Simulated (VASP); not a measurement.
# CrGe4Mo (P4/mmm) in VASP: relaxation of shape and atoms at fixed volume with PBE

Aim: the relaxation of shape and atoms at fixed volume of CrGe4Mo with PBE.

All numbers are computed with VASP 6.6.1; they aren't measurements. Logs are shortened: lines on timing, memory, paths and dates and some standing lists are left out, and cuts for length are marked.

### 1 The cell of the first run

Symmetry: P4/mmm, No. 123, tetragonal system. The conventional cell has a = 3.152 Å, b = 3.152 Å, c = 7.836 Å, α = 90.00°, β = 90.00°, γ = 90.00°. Cr (site symmetry 4/mmm) has 10 Ge at 2.54 to 2.60 Å and 4 Cr at 3.15 Å within 3.4 Å. Within 3.4 Å of Ge (site symmetry 4mm) lie 4 Mo at 2.59 Å and 1 Cr at 2.60 Å and 9 Ge at 2.62 to 3.15 Å. Within 3.2 Å of Ge (site symmetry 4mm) lie 9 Ge at 2.46 to 3.15 Å and 4 Cr at 2.54 Å and 1 Mo at 2.69 Å. Within 3.4 Å of Mo (site symmetry 4/mmm) lie 10 Ge at 2.59 to 2.69 Å and 4 Mo at 3.15 Å.

### 2 Relaxation of shape and atoms at fixed volume, PBE (12.97 Å³/atom)

INCAR reads:

```
PREC = Accurate
ENCUT = 600
EDIFF = 1E-6
ISMEAR = 0
SIGMA = 0.1
LREAL = F
LASPH = T
NELM = 100
ALGO = Fast
ISIF = 4
LWAVE = F
LCHARG = F
GGA = PE
IBRION = 2
NSW = 50
EDIFFG = -0.01
```

KPOINTS reads:

```
Automatic mesh
0
Gamma
  12 12 6
```

POSCAR reads:

```
CrGe4Mo
1.0
    3.1516673837      0.0000000000      0.0000000000
    0.0000000000      3.1516673837      0.0000000000
    0.0000000000      0.0000000000      7.8357584858
Cr Ge Mo
1 4 1
Direct
    0.0000000000      0.0000000000      0.0000000000
    0.0000000000      0.0000000000      0.6686031286
    0.5000000000      0.5000000000      0.1567098898
    0.0000000000      0.0000000000      0.3313968714
    0.5000000000      0.5000000000      0.8432901102
    0.5000000000      0.5000000000      0.5000000000
```

Potentials or basis: VASP PAW PBE potentials, release 64 (Cr_pv, Ge_d, Mo_sv).

On the command line:

```bash
> cat potpaw_PBE.64/Cr_pv/POTCAR potpaw_PBE.64/Ge_d/POTCAR potpaw_PBE.64/Mo_sv/POTCAR > POTCAR
> mpirun -np 1 vasp_std > vasp.out
```

OUTCAR:

```text
PREC = Accurate
   ENCUT = 600
   EDIFF = 1E-6
   ISMEAR = 0
   LREAL = F
   LASPH = T
   NELM = 100
   ISIF = 4
   GGA = PE
   IBRION = 2
   NSW = 50
   EDIFFG = -0.01

 ion  position               nearest neighbor table
   1  0.000  0.000  0.000-   3 2.54   5 2.54   3 2.54   5 2.54   3 2.54   5 2.54   3 2.54   5 2.54
                             4 2.60   2 2.60
   2  0.000  0.000  0.669-   6 2.59   6 2.59   6 2.59   6 2.59   1 2.60   5 2.62   5 2.62   5 2.62
                             5 2.62   4 2.64
   3  0.500  0.500  0.157-   5 2.46   1 2.54   1 2.54   1 2.54   1 2.54   4 2.62   4 2.62   4 2.62
                             4 2.62   6 2.69
   4  0.000  0.000  0.331-   6 2.59   6 2.59   6 2.59   6 2.59   1 2.60   3 2.62   3 2.62   3 2.62
                             3 2.62   2 2.64
   5  0.500  0.500  0.843-   3 2.46   1 2.54   1 2.54   1 2.54   1 2.54   2 2.62   2 2.62   2 2.62
                             2 2.62   6 2.69
   6  0.500  0.500  0.500-   2 2.59   4 2.59   2 2.59   4 2.59   2 2.59   4 2.59   2 2.59   4 2.59
                             3 2.69   5 2.69

  LATTYP: Found a simple tetragonal cell.
 ALAT       =     3.1516673837
 C/A-ratio  =     2.4862263468

  Lattice vectors:

 A1 = (   3.1516673837,   0.0000000000,   0.0000000000)
 A2 = (   0.0000000000,   3.1516673837,   0.0000000000)
 A3 = (   0.0000000000,   0.0000000000,   7.8357584858)

Analysis of symmetry for initial positions (statically):
=====================================================================
 Subroutine PRICEL returns:
 Original cell was already a primitive cell.

 Routine SETGRP: Setting up the symmetry group for a
 simple tetragonal supercell.

 Subroutine GETGRP returns: Found 16 space group operations
 (whereof 16 operations were pure point group operations)
 out of a pool of 16 trial point group operations.

The static configuration has the point symmetry D_4h.

Analysis of symmetry for dynamics (positions and initial velocities):
=====================================================================
 Subroutine PRICEL returns:
 Original cell was already a primitive cell.

 Routine SETGRP: Setting up the symmetry group for a
 simple tetragonal supercell.

 Subroutine GETGRP returns: Found 16 space group operations
 (whereof 16 operations were pure point group operations)
 out of a pool of 16 trial point group operations.

The dynamic configuration has the point symmetry D_4h.

 Subroutine INISYM returns: Found 16 space group operations
 (whereof 16 operations are pure point group operations),
 and found     1 'primitive' translations

----------------------------------------------------------------------------------------

                                     Primitive cell

  volume of cell :      77.8326

  direct lattice vectors                    reciprocal lattice vectors
     3.151667384  0.000000000  0.000000000     0.317292366  0.000000000  0.000000000
     0.000000000  3.151667384  0.000000000     0.000000000  0.317292366  0.000000000
     0.000000000  0.000000000  7.835758486     0.000000000  0.000000000  0.127620064

  length of vectors
     3.151667384  3.151667384  7.835758486     0.317292366  0.317292366  0.127620064

  position of ions in fractional coordinates (direct lattice)
     0.000000000  0.000000000  0.000000000
     0.000000000  0.000000000  0.668603129
     0.500000000  0.500000000  0.156709890
     0.000000000  0.000000000  0.331396871
     0.500000000  0.500000000  0.843290110
     0.500000000  0.500000000  0.500000000

  ion indices of the primitive-cell ions
   primitive index   ion index
                 1           1
                 2           2
                 3           3
                 4           4
                 5           5
                 6           6

----------------------------------------------------------------------------------------

 KPOINTS: Automatic mesh

Automatic generation of k-mesh.
 Grid dimensions read from file:
 generate k-points for:   12   12    6

 Generating k-lattice:

  Cartesian coordinates                     Fractional coordinates (reciprocal lattice)
     0.026441030  0.000000000  0.000000000     0.083333333  0.000000000  0.000000000
     0.000000000  0.026441030  0.000000000     0.000000000  0.083333333  0.000000000
     0.000000000  0.000000000  0.021270011     0.000000000  0.000000000  0.166666667

  Length of vectors
     0.026441030  0.026441030  0.021270011

  Shift w.r.t. Gamma in fractional coordinates (k-lattice)
     0.000000000  0.000000000  0.000000000

 Subroutine IBZKPT returns following result:
 ===========================================

 Found    112 irreducible k-points:

 Following reciprocal coordinates:
            Coordinates               Weight
  0.000000  0.000000  0.000000      1.000000
  0.083333  0.000000  0.000000      4.000000
  0.166667  0.000000  0.000000      4.000000
  0.250000  0.000000  0.000000      4.000000
  0.333333  0.000000  0.000000      4.000000
  0.416667  0.000000  0.000000      4.000000
[... 16 lines left out ...]
  0.333333  0.333333  0.000000      4.000000
  0.416667  0.333333  0.000000      8.000000
 [... further k-points ...]
   k-points           NKPTS =    112   k-points in BZ     NKDIM =    112   number of bands    NBANDS=     49
   number of dos      NEDOS =    301   number of ions     NIONS =      6
   total plane-waves  NPLWV =  50176
   dimension x,y,z NGX =    28 NGY =   28 NGZ =   64
   dimension x,y,z NGXF=    56 NGYF=   56 NGZF=  128
   ions per type =               1   4   1
   NGX,Y,Z   is equivalent  to a cutoff of  14.77, 14.77, 13.58 a.u.
   NGXF,Y,Z  is equivalent  to a cutoff of  29.54, 29.54, 27.16 a.u.
 SYSTEM =  unknown system
   PREC   = accura    normal or accurate (medium, high low for compatibility)
   ISTART =      0    job   : 0-new  1-cont  2-samecut
   ICHARG =      2    charge: 1-file 2-atom 10-const
   ISPIN  =      1    spin polarized calculation?
   LNONCOLLINEAR =      F non collinear calculations
   LSORBIT =      F    spin-orbit coupling
   LASPH  =      T    aspherical Exc in radial PAW
   ENCUT  =  600.0 eV  44.10 Ry    6.64 a.u.   6.29  6.29 15.65*2*pi/ulx,y,z
   NELM   =    100;   NELMIN=  2; NELMDL= -5     # of ELM steps
   EDIFF  = 0.1E-05   stopping-criterion for ELM
   LREAL  =      F    real-space projection
   EDIFFG = -.1E-01   stopping-criterion for IOM
   NSW    =     50    number of steps for IOM
   IBRION =      2    ionic relax: 0-MD 1-quasi-New 2-CG
   NFREE  =      1    steps in history (QN), initial steepest desc. (CG)
   ISIF   =      4    stress and relaxation
   ISYM   =      2    0-nonsym 1-usesym 2-fastsym
   POTIM  = 0.5000    time-step for ionic-motion
   TEBEG  =    0.0;   TEEND  =   0.0 temperature during run
   PSTRESS=    0.0 pullay stress
   NELECT =      82.0000    total number of electrons
   NUPDOWN=      -1.0000    fix difference up-down
   EMIN   =  10.00;   EMAX   =-10.00  energy-range for DOS
   EFERMI =   0.00;   METHOD = LEGACY
   ISMEAR =     0;   SIGMA  =   0.10  broadening in eV -4-tet -1-fermi 0-gaus
   EFERMI_NEDOS =   21; number of points for ismear=-14 and -15
   IALGO  =     68    algorithm
   IMIX   =      4    mixing-type and parameters
     AMIX     =   0.40;   BMIX     =  1.00
     AMIX_MAG =   1.60;   BMIX_MAG =  1.00
  volume/ion in A,a.u.               =      12.97        87.54
  Fermi-wavevector in a.u.,A,eV,Ry     =   1.665810  3.147925 37.755128  2.774924
  Thomas-Fermi vector in A             =   2.752115
   LORBIT       =      0    0 simple, 1 ext, 2 COOP (PROOUT), +10 PAW based schemes
   GGA     = PE    functional components
   LHFCALC =     F    Hartree Fock is set to
   AEXX    =    0.0000 exact exchange contribution
   IVDW    =     0    specifies the selected vdW correction
   LEPSILON=     F    determine dielectric tensor
   LRPA    =     F    only Hartree local field effects (RPA)
 conjugate gradient relaxation of ions
 non-spin polarized calculation
 RMM-DIIS sequential band-by-band and
 Gauss-broadening in eV      SIGMA  =   0.10
  energy-cutoff  :      600.00
  volume of cell :       77.83
 maximum number of plane-waves:      2618
 NGX is ok and might be reduce to    28
   NGX = 13   NGY = 13   NGZ = 31

--------------------------------------- Ionic step        1  -------------------------------------------

 number of electron      81.9999983 magnetization

 Free energy of the ion-electron system (eV)
  ---------------------------------------------------
  ext. energy  EPLUGINS =         0.00000000
  ---------------------------------------------------
  free energy    TOTEN  =       -37.91208207 eV

  energy without entropy =      -37.90869748  energy(sigma->0) =      -37.91038977

------------------------ aborting loop because EDIFF is reached ----------------------------------------

  FORCE on cell =-STRESS in cart. coord.  units (eV):
  Direction    XX          YY          ZZ          XY          YZ          ZX
  --------------------------------------------------------------------------------------
  -------------------------------------------------------------------------------------
  Total       12.8104130     12.8104130     13.1082923      0.0000000      0.0000000     -0.0000000
  in kB      263.7010847    263.7010847    269.8329010      0.0000000      0.0000000     -0.0000000
  external PRESSURE =     265.7450235 kB  Pullay stress =       0.0000000 kB
[... 105 lines left out ...]
  energy  without entropy=      -37.9095970985  energy(sigma->0) =      -37.91132976

--------------------------------------- Ionic step        4  -------------------------------------------

 number of electron      81.9999986 magnetization

 Free energy of the ion-electron system (eV)
  ---------------------------------------------------
  ext. energy  EPLUGINS =         0.00000000
  ---------------------------------------------------
  free energy    TOTEN  =       -37.91314658 eV

  energy without entropy =      -37.90964811  energy(sigma->0) =      -37.91139735

 E-fermi :  11.7134     XC(G=0): -13.4566

 val. band max:       11.7082755613   @ k =   0.4167   0.4167   0.5000
 cond. band min:      11.7349081556   @ k =   0.0000   0.0000   0.0000
 fundamental gap:      0.0266325943
 Fermi energy:        11.7133951149

 k-point     1 :       0.0000    0.0000    0.0000
  band No.  band energies     occupation
      1     -48.9810      2.00000
      2     -31.2124      2.00000
      3     -31.2124      2.00000
      4     -31.1147      2.00000
      5     -23.2309      2.00000
      6     -23.0557      2.00000
[... 1237 lines left out ...]
     48      15.5137      0.00000
     49      15.6974      0.00000

 [... further k-points ...]

------------------------ aborting loop because EDIFF is reached ----------------------------------------

  FORCE on cell =-STRESS in cart. coord.  units (eV):
  Direction    XX          YY          ZZ          XY          YZ          ZX
  --------------------------------------------------------------------------------------
  -------------------------------------------------------------------------------------
  Total       12.8529022     12.8529022     12.8700116      0.0000000     -0.0000000      0.0000000
  in kB      264.5757215    264.5757215    264.9279175      0.0000000     -0.0000000      0.0000000
  external PRESSURE =     264.6931201 kB  Pullay stress =       0.0000000 kB
[... 21 lines left out ...]
  FREE ENERGIE OF THE ION-ELECTRON SYSTEM (eV)
  ---------------------------------------------------
  free  energy   TOTEN  =       -37.9131465820 eV

  energy  without entropy=      -37.9096481142  energy(sigma->0) =      -37.91139735

 reached required accuracy - stopping structural energy minimisation
```

It took 38 min on 1 thread of Oxide Virtual Turin-like, shared host; peak memory 0.52 GiB.

What came out:

* Free energy: -37.9131 eV
* Energy gained by relaxing: 0.2 meV/atom
* Ionic steps: 4
* Pressure after relaxing: 26.5 GPa
* Largest force after relaxing: 0.008 eV/Å
* Band gap on the k mesh: zero (bands 41 and 42 overlap by 0.94 eV)

Forces on the atoms (eV/Å):
```
Cr   0.000  0.000  0.000
Ge   0.000  0.000 -0.006
Ge   0.000  0.000  0.008
Ge   0.000  0.000  0.006
Ge   0.000  0.000 -0.008
Mo   0.000  0.000  0.000
```

The path:
```
step  energy change (eV)  largest force (eV/Å)  pressure (GPa)  volume (Å³)
   1              0.0000                0.1446           26.57        77.83
   2             -0.0009                0.0470           26.45        77.83
   3             -0.0010                0.0268           26.49        77.83
   4             -0.0011                0.0084           26.47        77.83
```

Final structure:
```
Cr Ge Mo
1.0
     3.15066    0.00000    0.00000
     0.00000    3.15066    0.00000
     0.00000    0.00000    7.84078
Cr Ge Mo
1 4 1
Direct
  0.00000 0.00000 0.00000
  0.00000 0.00000 0.66948
  0.50000 0.50000 0.15672
  0.00000 0.00000 0.33052
  0.50000 0.50000 0.84328
  0.50000 0.50000 0.50000
```

Caveat: the run has no spin polarisation. Spin polarisation is off, so any magnetic state and its effect on volume and gap are missing.

The gap in the log of VASP goes by the Fermi energy; the results here count the filled bands.